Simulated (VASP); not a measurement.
# SnO (Pm-3m) in VASP: notebook, part 2 of 3

VASP 6.6.1. Earlier steps stand in the parts before.

## Step 5: Relaxation of cell and atoms, PBE+D3(BJ)

This run uses another cell than the first one, of 14.99 Å³/atom, 0.274 times its volume.

File INCAR:

```
  PREC = Accurate
  ENCUT = 600
  EDIFF = 1E-7
  ISMEAR = 0
  SIGMA = 0.02
  LREAL = False
  LASPH = True
  NELM = 120
  ALGO = Normal
  ISIF = 3
  LWAVE = False
  LCHARG = False
  GGA = PE
  IVDW = 12
  IBRION = 2
  NSW = 90
  EDIFFG = -0.025
  GGA_COMPAT = False
  NELMIN = 4
```

File KPOINTS:

```
Automatic mesh
0
Gamma
  10 10 10
```

File POSCAR:

```
SnO
1.0
    3.1065128348      0.0000000000      0.0000000000
    0.0000000000      3.1065128348      0.0000000000
    0.0000000000      0.0000000000      3.1065128348
Sn O
1 1
Direct
    0.0000000000      0.0000000000      0.0000000000
    0.5000000000      0.5000000000      0.5000000000
```

Potentials or basis: VASP PAW PBE potentials, release 64 (Sn_d, O).

The run is started by

```bash
$ cat potpaw_PBE.64/Sn_d/POTCAR potpaw_PBE.64/O/POTCAR > POTCAR
$ mpirun -np 1 vasp_std > vasp.out
```

OUTCAR:

```text
PREC = Accurate
   ENCUT = 600
   EDIFF = 1E-7
   ISMEAR = 0
   LREAL = False
   LASPH = True
   NELM = 120
   ISIF = 3
   GGA = PE
   IVDW = 12
   IBRION = 2
   NSW = 90
   EDIFFG = -0.025
   NELMIN = 4
 IVDW          = 12

 ion  position               nearest neighbor table
   1  0.000  0.000  0.000-   2 2.69   2 2.69   2 2.69   2 2.69   2 2.69   2 2.69   2 2.69   2 2.69

   2  0.500  0.500  0.500-   1 2.69   1 2.69   1 2.69   1 2.69   1 2.69   1 2.69   1 2.69   1 2.69

  LATTYP: Found a simple cubic cell.
 ALAT       =     3.1065128348

  Lattice vectors:

 A1 = (   3.1065128348,   0.0000000000,   0.0000000000)
 A2 = (   0.0000000000,   3.1065128348,   0.0000000000)
 A3 = (   0.0000000000,   0.0000000000,   3.1065128348)

Analysis of symmetry for initial positions (statically):
=====================================================================
 Subroutine PRICEL returns:
 Original cell was already a primitive cell.

 Routine SETGRP: Setting up the symmetry group for a
 simple cubic supercell.

 Subroutine GETGRP returns: Found 48 space group operations
 (whereof 48 operations were pure point group operations)
 out of a pool of 48 trial point group operations.

The static configuration has the point symmetry O_h .

Analysis of symmetry for dynamics (positions and initial velocities):
=====================================================================
 Subroutine PRICEL returns:
 Original cell was already a primitive cell.

 Routine SETGRP: Setting up the symmetry group for a
 simple cubic supercell.

 Subroutine GETGRP returns: Found 48 space group operations
 (whereof 48 operations were pure point group operations)
 out of a pool of 48 trial point group operations.

The dynamic configuration has the point symmetry O_h .

 Subroutine INISYM returns: Found 48 space group operations
 (whereof 48 operations are pure point group operations),
 and found     1 'primitive' translations

----------------------------------------------------------------------------------------

                                     Primitive cell

  volume of cell :      29.9792

  direct lattice vectors                    reciprocal lattice vectors
     3.106512835  0.000000000  0.000000000     0.321904352  0.000000000  0.000000000
     0.000000000  3.106512835  0.000000000     0.000000000  0.321904352  0.000000000
     0.000000000  0.000000000  3.106512835     0.000000000  0.000000000  0.321904352

  length of vectors
     3.106512835  3.106512835  3.106512835     0.321904352  0.321904352  0.321904352

  position of ions in fractional coordinates (direct lattice)
     0.000000000  0.000000000  0.000000000
     0.500000000  0.500000000  0.500000000

[... 115 lines left out ...]

--------------------------------------- Ionic step        1  -------------------------------------------

 number of electron      19.9999995 magnetization

 Free energy of the ion-electron system (eV)
  ---------------------------------------------------
  ext. energy  EPLUGINS =         0.00000000
  ---------------------------------------------------
  free energy    TOTEN  =        -9.83473727 eV

  energy without entropy =       -9.83462942  energy(sigma->0) =       -9.83468334

------------------------ aborting loop because EDIFF is reached ----------------------------------------

 Edisp (eV)   -0.55449

 E8    (eV) :    -0.2414

  FORCE on cell =-STRESS in cart. coord.  units (eV):
  Direction    XX          YY          ZZ          XY          YZ          ZX
  --------------------------------------------------------------------------------------
  -------------------------------------------------------------------------------------
  Total      -0.07323    -0.07323    -0.07323    -0.00000     0.00000    -0.00000
  in kB      -3.91386    -3.91386    -3.91386    -0.00000     0.00000    -0.00000
  external pressure =       -3.91 kB  Pullay stress =        0.00 kB

 VOLUME and BASIS-vectors are now :
 -----------------------------------------------------------------------------
  energy-cutoff  :      600.00
  volume of cell :       29.98
      direct lattice vectors                 reciprocal lattice vectors
     3.106512835  0.000000000  0.000000000     0.321904352  0.000000000  0.000000000
     0.000000000  3.106512835  0.000000000     0.000000000  0.321904352  0.000000000
     0.000000000  0.000000000  3.106512835     0.000000000  0.000000000  0.321904352

 POSITION                                       TOTAL-FORCE (eV/Angst)
 -----------------------------------------------------------------------------------
      0.00000      0.00000      0.00000         0.000000      0.000000      0.000000
      1.55326      1.55326      1.55326         0.000000      0.000000      0.000000
 -----------------------------------------------------------------------------------
    total drift:                                0.000000      0.000000      0.000000

  FREE ENERGIE OF THE ION-ELECTRON SYSTEM (eV)
  ---------------------------------------------------
  free  energy   TOTEN  =       -10.3892291640 eV

  energy  without entropy=      -10.3891213070  energy(sigma->0) =      -10.38917524

--------------------------------------- Ionic step        2  -------------------------------------------

 number of electron      19.9999995 magnetization

 Free energy of the ion-electron system (eV)
  ---------------------------------------------------
  ext. energy  EPLUGINS =         0.00000000
  ---------------------------------------------------
  free energy    TOTEN  =        -9.83201494 eV

  energy without entropy =       -9.83190708  energy(sigma->0) =       -9.83196101

 E-fermi :   8.5097     XC(G=0): -11.4228

 val. band max:        8.5001790809   @ k =   0.5000   0.1000   0.1000
 cond. band min:       8.6887587705   @ k =   0.5000   0.1000   0.0000
 fundamental gap:      0.1885796896
 Fermi energy:         8.5097178063

 k-point     1 :       0.0000    0.0000    0.0000
  band No.  band energies     occupation
      1     -13.3158      2.00000
      2     -13.3158      2.00000
      3     -12.9362      2.00000
      4     -12.9362      2.00000
      5     -12.9362      2.00000
      6      -9.6845      2.00000
      7       0.9644      2.00000
      8       5.8756      2.00000
      9       5.8756      2.00000
     10       5.8756      2.00000
     11      16.5251      0.00000
     12      16.5251      0.00000
     13      16.6154      0.00000
     14      16.6154      0.00000
[... 377 lines left out ...]
      1     -13.2647      2.00000
      2     -13.1186      2.00000
      3     -13.0212      2.00000
      4     -13.0086      2.00000
      5     -12.9488      2.00000
      6      -9.1155      2.00000
      7       0.1908      2.00000
      8       5.1801      2.00000
      9       6.1141      2.00000
     10       7.6390      2.00000
     11      11.1021      0.00000
     12      14.3709      0.00000
     13      15.5459      0.00000
     14      19.3785      0.00000

 [... further k-points ...]

------------------------ aborting loop because EDIFF is reached ----------------------------------------

 Edisp (eV)   -0.55733

 E8    (eV) :    -0.2426

  FORCE on cell =-STRESS in cart. coord.  units (eV):
  Direction    XX          YY          ZZ          XY          YZ          ZX
  --------------------------------------------------------------------------------------
  -------------------------------------------------------------------------------------
  Total       0.02971     0.02971     0.02971    -0.00000    -0.00000    -0.00000
  in kB       1.59619     1.59619     1.59619    -0.00000    -0.00000    -0.00000
  external pressure =        1.60 kB  Pullay stress =        0.00 kB

 VOLUME and BASIS-vectors are now :
 -----------------------------------------------------------------------------
  energy-cutoff  :      600.00
  volume of cell :       29.82
      direct lattice vectors                 reciprocal lattice vectors
     3.101025165 -0.000000000 -0.000000000     0.322474004  0.000000000  0.000000000
    -0.000000000  3.101025165  0.000000000     0.000000000  0.322474004  0.000000000
    -0.000000000  0.000000000  3.101025165     0.000000000 -0.000000000  0.322474004

 POSITION                                       TOTAL-FORCE (eV/Angst)
 -----------------------------------------------------------------------------------
      0.00000      0.00000      0.00000         0.000000      0.000000      0.000000
      1.55051      1.55051      1.55051        -0.000000      0.000000      0.000000
 -----------------------------------------------------------------------------------
    total drift:                                0.000000      0.000000      0.000000

  FREE ENERGIE OF THE ION-ELECTRON SYSTEM (eV)
  ---------------------------------------------------
  free  energy   TOTEN  =       -10.3893464301 eV

  energy  without entropy=      -10.3892385731  energy(sigma->0) =      -10.38929250

 reached required accuracy - stopping structural energy minimisation
```

OSZICAR:

```text
N       E                     dE             d eps       ncg     rms          rms(c)
DAV:   1     0.154953026892E+03    0.15495E+03   -0.11742E+04  1616   0.239E+03
[... 16 lines left out ...]
DAV:   1    -0.983753669969E+01   -0.27994E-02   -0.11496E-01  1880   0.603E+00    0.484E-01
DAV:   2    -0.983311596608E+01    0.44207E-02   -0.16805E-02  1676   0.160E+00    0.176E-01
DAV:   3    -0.983226329709E+01    0.85267E-03   -0.27546E-03  2218   0.803E-01    0.950E-02
DAV:   4    -0.983202417935E+01    0.23912E-03   -0.72850E-04  2070   0.450E-01    0.130E-02
DAV:   5    -0.983201487665E+01    0.93027E-05   -0.39797E-05  1820   0.847E-02    0.543E-03
DAV:   6    -0.983201419469E+01    0.68197E-06   -0.31417E-06  2090   0.177E-02    0.264E-03
DAV:   7    -0.983201497982E+01   -0.78513E-06   -0.60121E-07  1642   0.975E-03    0.422E-04
DAV:   8    -0.983201494002E+01    0.39799E-07   -0.16724E-08   838   0.174E-03
   2 F= -.10389346E+02 E0= -.10389293E+02  d E =-.117266E-03
```

CONTCAR:

```text
SnO
   1.00000000000000
     3.1010251649390677   -0.0000000000000000   -0.0000000000000000
    -0.0000000000000000    3.1010251649390677    0.0000000000000000
    -0.0000000000000000    0.0000000000000000    3.1010251649390677
  Sn              O
     1     1
Direct
     0.0000000000000000    0.0000000000000000    0.0000000000000000
     0.5000000000000000    0.5000000000000000    0.5000000000000000

  0.00000000E+00  0.00000000E+00  0.00000000E+00
  0.00000000E+00  0.00000000E+00  0.00000000E+00
```

It took 45 s on 1 thread of AMD EPYC 9R45 (Zen 5), shared host; peak memory 0.15 GiB.

What came out:

```yaml
Free_energy: -10.3893 eV
Relaxed_volume: 14.91 Å³/atom
Relaxed_cell: a = 3.101 Å, b = 3.101 Å, c = 3.101 Å, α = 90.00°, β = 90.00°, γ = 90.00°
Space_group_after_relaxing_to_0.05_Å: Pm-3m (No. 221)
Energy_gained_by_relaxing: 0.1 meV/atom
Ionic_steps: 2
Pressure_after_relaxing: 0.2 GPa
Band_gap_on_the_k_mesh: zero (band 10 reaches 8.50 eV, above the bottom of band 11 at 8.41 eV)
Dispersion_energy_per_atom: -0.279 eV
```

The path:
| step | energy change (eV) | largest force (eV/Å) | pressure (GPa) | volume (Å³) |
| --- | --- | --- | --- | --- |
| 1 | 0.0000 | 0.0000 | -0.39 | 29.98 |
| 2 | -0.0001 | 0.0000 | 0.16 | 29.82 |

Final structure:
```yaml
crystal:
  lattice:
    - [3.10103, 0.00000, 0.00000]
    - [0.00000, 3.10103, 0.00000]
    - [0.00000, 0.00000, 3.10103]
  atoms:
    - { symbol: Sn, position: [0.00000, 0.00000, 0.00000] }
    - { symbol: O, position: [0.50000, 0.50000, 0.50000] }
```

Caveat: spin-orbit coupling is left out, which moves the levels of the heavy elements; pairwise dispersion overbinds metals, which lowers pressure and volume.

(Continued in part 3 of 3.)
